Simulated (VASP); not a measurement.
# MoSeS in VASP: single point with PBEsol+D3(BJ)

Aim: the single point of MoSeS with PBEsol+D3(BJ).

All numbers are computed with VASP 6.6.1; they aren't measurements. Logs are shortened: lines on timing, memory, paths and dates and some standing lists are left out, and cuts for length are marked.

## 1. The cell of the first run

The cell holds a slab with vacuum, 3 atoms: a = 3.150 Å, b = 3.150 Å, c = 24.540 Å, α = 90.00°, β = 90.00°, γ = 120.00°.

## 2. Single point, PBEsol+D3(BJ)

INCAR reads:

```
PREC     = Accurate       # precision mode
ENCUT    = 400            # plane-wave cutoff, eV
EDIFF    = 1E-6           # SCF threshold, eV
ISMEAR   = 0              # smearing method
SIGMA    = 0.04           # smearing width, eV
LREAL    = F              # projectors in reciprocal space
LASPH    = T              # aspherical terms in the spheres
NELM     = 120            # most SCF steps
ALGO     = Normal         # electronic algorithm
ISIF     = 2              # what is computed and relaxed
LWAVE    = F              # write WAVECAR
LCHARG   = F              # write CHGCAR
LDIPOL   = T            
IDIPOL   = 3            
DIPOL    = 0.5 0.5 0.632
GGA      = PS             # functional
IVDW     = 12             # dispersion correction
NBANDS   = 20             # bands
GGA_COMPAT= F            
NELMDL   = -8
```

KPOINTS reads:

```
regular mesh
0
Gamma
  12 12 1
```

POSCAR reads:

```
MoSeS
1.0
    3.1497301957      0.0000000000      0.0000000000
   -1.5748650979      2.7277463646      0.0000000000
    0.0000000000      0.0000000000     24.5400000000
S Mo Se
1 1 1
Direct
    0.6666666667      0.3333333333      0.5668393523
    0.3333333333      0.6666666667      0.6294598476
    0.6666666667      0.3333333333      0.6992921628
```

Potentials or basis: VASP PAW PBE potentials, release 64 (S, Mo_sv, Se).

Started as:

```console
> cat potpaw_PBE.64/S/POTCAR potpaw_PBE.64/Mo_sv/POTCAR potpaw_PBE.64/Se/POTCAR > POTCAR
> mpirun -np 1 vasp_std > vasp.out
```

OUTCAR:

```text
PREC = Accurate
   ENCUT = 400
   EDIFF = 1E-6
   ISMEAR = 0
   LREAL = F
   LASPH = T
   NELM = 120
   ISIF = 2
   GGA = PS
   IVDW = 12
   NELMDL = -8
 IVDW          = 12

 ion  position               nearest neighbor table
   1  0.667  0.333  0.567-   2 2.38   2 2.38   2 2.38
   2  0.333  0.667  0.629-   1 2.38   1 2.38   1 2.38   3 2.50   3 2.50   3 2.50
   3  0.667  0.333  0.699-   2 2.50   2 2.50   2 2.50

  LATTYP: Found a hexagonal cell.
 ALAT       =     3.1497301957
 C/A-ratio  =     7.7911435187

  Lattice vectors:

 A1 = (   3.1497301957,   0.0000000000,   0.0000000000)
 A2 = (  -1.5748650979,   2.7277463646,   0.0000000000)
 A3 = (   0.0000000000,   0.0000000000,  24.5400000000)

Analysis of symmetry for initial positions (statically):
=====================================================================
 Subroutine PRICEL returns:
 Original cell was already a primitive cell.

 Routine SETGRP: Setting up the symmetry group for a
 hexagonal supercell.

 Subroutine GETGRP returns: Found  6 space group operations
 (whereof  6 operations were pure point group operations)
 out of a pool of 24 trial point group operations.

The static configuration has the point symmetry C_3v.

Analysis of symmetry for dynamics (positions and initial velocities):
=====================================================================
 Subroutine PRICEL returns:
 Original cell was already a primitive cell.

 Routine SETGRP: Setting up the symmetry group for a
 hexagonal supercell.

 Subroutine GETGRP returns: Found  6 space group operations
 (whereof  6 operations were pure point group operations)
 out of a pool of 24 trial point group operations.

The dynamic configuration has the point symmetry C_3v.

 Subroutine INISYM returns: Found  6 space group operations
 (whereof  6 operations are pure point group operations),
 and found     1 'primitive' translations

----------------------------------------------------------------------------------------

                                     Primitive cell

  volume of cell :     210.8395

  direct lattice vectors                    reciprocal lattice vectors
     3.149730196  0.000000000  0.000000000     0.317487511  0.183301500  0.000000000
    -1.574865098  2.727746365  0.000000000     0.000000000  0.366603000  0.000000000
     0.000000000  0.000000000 24.540000000     0.000000000  0.000000000  0.040749796

  length of vectors
     3.149730196  3.149730196 24.540000000     0.366603000  0.366603000  0.040749796

  position of ions in fractional coordinates (direct lattice)
     0.666666667  0.333333333  0.566839352
     0.333333333  0.666666667  0.629459848
     0.666666667  0.333333333  0.699292163

  ion indices of the primitive-cell ions
   primitive index   ion index
                 1           1
                 2           2
                 3           3

----------------------------------------------------------------------------------------

 KPOINTS: regular mesh

Automatic generation of k-mesh.
 Grid dimensions read from file:
 generate k-points for:   12   12    1

 Generating k-lattice:

  Cartesian coordinates                     Fractional coordinates (reciprocal lattice)
     0.026457293  0.015275125  0.000000000     0.083333333  0.000000000  0.000000000
     0.000000000  0.030550250  0.000000000     0.000000000  0.083333333  0.000000000
     0.000000000  0.000000000  0.040749796     0.000000000  0.000000000  1.000000000

  Length of vectors
     0.030550250  0.030550250  0.040749796

  Shift w.r.t. Gamma in fractional coordinates (k-lattice)
     0.000000000  0.000000000  0.000000000

 Subroutine IBZKPT returns following result:
 ===========================================

 Found     19 irreducible k-points:

 Following reciprocal coordinates:
            Coordinates               Weight
  0.000000  0.000000  0.000000      1.000000
  0.083333  0.000000  0.000000      6.000000
  0.166667  0.000000  0.000000      6.000000
  0.250000  0.000000  0.000000      6.000000
  0.333333  0.000000  0.000000      6.000000
  0.416667  0.000000  0.000000      6.000000
[... 11 lines left out ...]
  0.333333  0.250000  0.000000     12.000000
  0.333333  0.333333  0.000000      2.000000
   k-points           NKPTS =     19   k-points in BZ     NKDIM =     19   number of bands    NBANDS=     20
   number of dos      NEDOS =    301   number of ions     NIONS =      3
   total plane-waves  NPLWV =  92160
   dimension x,y,z NGX =    24 NGY =   24 NGZ =  160
   dimension x,y,z NGXF=    48 NGYF=   48 NGZF=  320
   ions per type =               1   1   1
   NGX,Y,Z   is equivalent  to a cutoff of  12.67, 12.67, 10.84 a.u.
   NGXF,Y,Z  is equivalent  to a cutoff of  25.33, 25.33, 21.68 a.u.
 SYSTEM =  unknown system
   PREC   = accura    normal or accurate (medium, high low for compatibility)
   ISTART =      0    job   : 0-new  1-cont  2-samecut
   ICHARG =      2    charge: 1-file 2-atom 10-const
   ISPIN  =      1    spin polarized calculation?
   LNONCOLLINEAR =      F non collinear calculations
   LSORBIT =      F    spin-orbit coupling
   LASPH  =      T    aspherical Exc in radial PAW
   ENCUT  =  400.0 eV  29.40 Ry    5.42 a.u.   5.14  5.14 40.02*2*pi/ulx,y,z
   NELM   =    120;   NELMIN=  2; NELMDL= -8     # of ELM steps
   EDIFF  = 0.1E-05   stopping-criterion for ELM
   LREAL  =      F    real-space projection
   EDIFFG = 0.1E-04   stopping-criterion for IOM
   NSW    =      0    number of steps for IOM
   IBRION =     -1    ionic relax: 0-MD 1-quasi-New 2-CG
   NFREE  =      0    steps in history (QN), initial steepest desc. (CG)
   ISIF   =      2    stress and relaxation
   ISYM   =      2    0-nonsym 1-usesym 2-fastsym
   POTIM  = 0.5000    time-step for ionic-motion
   TEBEG  =    0.0;   TEEND  =   0.0 temperature during run
   PSTRESS=    0.0 pullay stress
   NELECT =      26.0000    total number of electrons
   NUPDOWN=      -1.0000    fix difference up-down
   EMIN   =  10.00;   EMAX   =-10.00  energy-range for DOS
   EFERMI =   0.00;   METHOD = LEGACY
   ISMEAR =     0;   SIGMA  =   0.04  broadening in eV -4-tet -1-fermi 0-gaus
   EFERMI_NEDOS =   21; number of points for ismear=-14 and -15
   IALGO  =     38    algorithm
   IMIX   =      4    mixing-type and parameters
     AMIX     =   0.40;   BMIX     =  1.00
     AMIX_MAG =   1.60;   BMIX_MAG =  1.00
  volume/ion in A,a.u.               =      70.28       474.27
  Fermi-wavevector in a.u.,A,eV,Ry     =   0.814858  1.539859  9.034183  0.663994
  Thomas-Fermi vector in A             =   1.924841
   LORBIT       =      0    0 simple, 1 ext, 2 COOP (PROOUT), +10 PAW based schemes
   GGA     = PS    functional components
   LHFCALC =     F    Hartree Fock is set to
   AEXX    =    0.0000 exact exchange contribution
   IVDW    =    12    specifies the selected vdW correction
   LEPSILON=     F    determine dielectric tensor
   LRPA    =     F    only Hartree local field effects (RPA)
 non-spin polarized calculation
 Gauss-broadening in eV      SIGMA  =   0.04
  energy-cutoff  :      400.00
  volume of cell :      210.84
 maximum number of plane-waves:      3855
 NGX is ok and might be reduce to    24
   NGX = 11   NGY = 11   NGZ = 81

 dipolmoment           0.000000      0.000000      0.000019 electrons x Angstroem

 number of electron      25.9999999 magnetization

 dipolmoment           0.000000      0.000000     -0.034099 electrons x Angstroem

 Free energy of the ion-electron system (eV)
  ---------------------------------------------------
  ext. energy  EPLUGINS =         0.00000000
  ---------------------------------------------------
  free energy    TOTEN  =       -22.45262342 eV

  energy without entropy =      -22.45262342  energy(sigma->0) =      -22.45262342

 E-fermi :  -2.1983     XC(G=0):  -3.2926

 val. band max:       -2.3896086935   @ k =   0.3333   0.3333   0.0000
 cond. band min:      -0.7061643262   @ k =   0.1667   0.1667   0.0000
 fundamental gap:      1.6834443673
 Fermi energy:        -2.1983386001

 k-point     1 :       0.0000    0.0000    0.0000
  band No.  band energies     occupation
      1     -63.0026      2.00000
      2     -37.2609      2.00000
      3     -36.9514      2.00000
      4     -36.9514      2.00000
      5     -16.9495      2.00000
      6     -15.5688      2.00000
[... 12 lines left out ...]
     19       3.2244      0.00000
     20       3.2426      0.00000

 k-point     2 :       0.0833    0.0000    0.0000
  band No.  band energies     occupation
      1     -62.9997      2.00000
      2     -37.2551      2.00000
      3     -36.9802      2.00000
      4     -36.9579      2.00000
      5     -16.8378      2.00000
      6     -15.5119      2.00000
[... 12 lines left out ...]
     19       3.3661      0.00000
     20       3.4153      0.00000

 k-point     3 :       0.1667    0.0000    0.0000
  band No.  band energies     occupation
      1     -62.9917      2.00000
      2     -37.2390      2.00000
      3     -37.0587      2.00000
      4     -36.9756      2.00000
      5     -16.5175      2.00000
      6     -15.3493      2.00000
[... 12 lines left out ...]
     19       3.7821      0.00000
     20       3.8341      0.00000

 k-point     4 :       0.2500    0.0000    0.0000
  band No.  band energies     occupation
      1     -62.9807      2.00000
      2     -37.2169      2.00000
      3     -37.1645      2.00000
      4     -37.0000      2.00000
      5     -16.0344      2.00000
      6     -15.1078      2.00000
[... 314 lines left out ...]
 k-point    18 :       0.3333    0.2500    0.0000
  band No.  band energies     occupation
      1     -62.9546      2.00000
      2     -37.2986      2.00000
      3     -37.1704      2.00000
      4     -37.1644      2.00000
      5     -14.5940      2.00000
      6     -14.3420      2.00000
[... 12 lines left out ...]
     19       5.6456      0.00000
     20       6.7117      0.00000

 k-point    19 :       0.3333    0.3333    0.0000
  band No.  band energies     occupation
      1     -62.9531      2.00000
      2     -37.2666      2.00000
      3     -37.2200      2.00000
      4     -37.1615      2.00000
      5     -14.5061      2.00000
      6     -14.2765      2.00000
[... 12 lines left out ...]
     19       4.7836      0.00000
     20       7.0820      0.00000

------------------------ aborting loop because EDIFF is reached ----------------------------------------

 vacuum level on the upper side and lower side of the slab       (xc-potential included)        -0.358         0.342

 Edisp (eV)   -0.82426

 E8    (eV) :    -0.5520

  FORCE on cell =-STRESS in cart. coord.  units (eV):
  Direction    XX          YY          ZZ          XY          YZ          ZX
  --------------------------------------------------------------------------------------
  -------------------------------------------------------------------------------------
  Total       0.74708     0.74708     0.10428    -0.00000     0.00000     0.00000
  in kB       5.67710     5.67710     0.79240    -0.00000     0.00000     0.00000
  external pressure =        4.05 kB  Pullay stress =        0.00 kB

 VOLUME and BASIS-vectors are now :
 -----------------------------------------------------------------------------
  energy-cutoff  :      400.00
  volume of cell :      210.84
      direct lattice vectors                 reciprocal lattice vectors
     3.149730196  0.000000000  0.000000000     0.317487511  0.183301500  0.000000000
    -1.574865098  2.727746365  0.000000000     0.000000000  0.366603000  0.000000000
     0.000000000  0.000000000 24.540000000     0.000000000  0.000000000  0.040749796

 POSITION                                       TOTAL-FORCE (eV/Angst)
 -----------------------------------------------------------------------------------
      1.57487      0.90925     13.91024         0.000000      0.000000     -0.070769
     -0.00000      1.81850     15.44694        -0.000000      0.000000      0.004830
      1.57487      0.90925     17.16063         0.000000     -0.000000      0.065940
 -----------------------------------------------------------------------------------
    total drift:                                0.000000      0.000000     -0.000030

  FREE ENERGIE OF THE ION-ELECTRON SYSTEM (eV)
  ---------------------------------------------------
  free  energy   TOTEN  =       -23.2768807543 eV

  energy  without entropy=      -23.2768807543  energy(sigma->0) =      -23.27688075

 vacuum level on the upper side and lower side of the slab         2.851         3.569
```

Run time: 2 min. Hardware: 1 thread of AMD EPYC 7R43 (Zen 3), shared host; peak memory 0.26 GiB.

What came out:

```
Free energy                : -23.2769 eV
Largest force              : 0.071 eV/Å
Band gap on the k mesh     : 1.68 eV (least direct gap 1.90 eV)
Dispersion energy per atom : -0.275 eV
```

Forces on the atoms (eV/Å):
```
S    0.000  0.000 -0.071
Mo   0.000  0.000  0.005
Se   0.000  0.000  0.066
```

Caveat: the PAW data sets were made with another functional, which shifts forces and pressure a little.
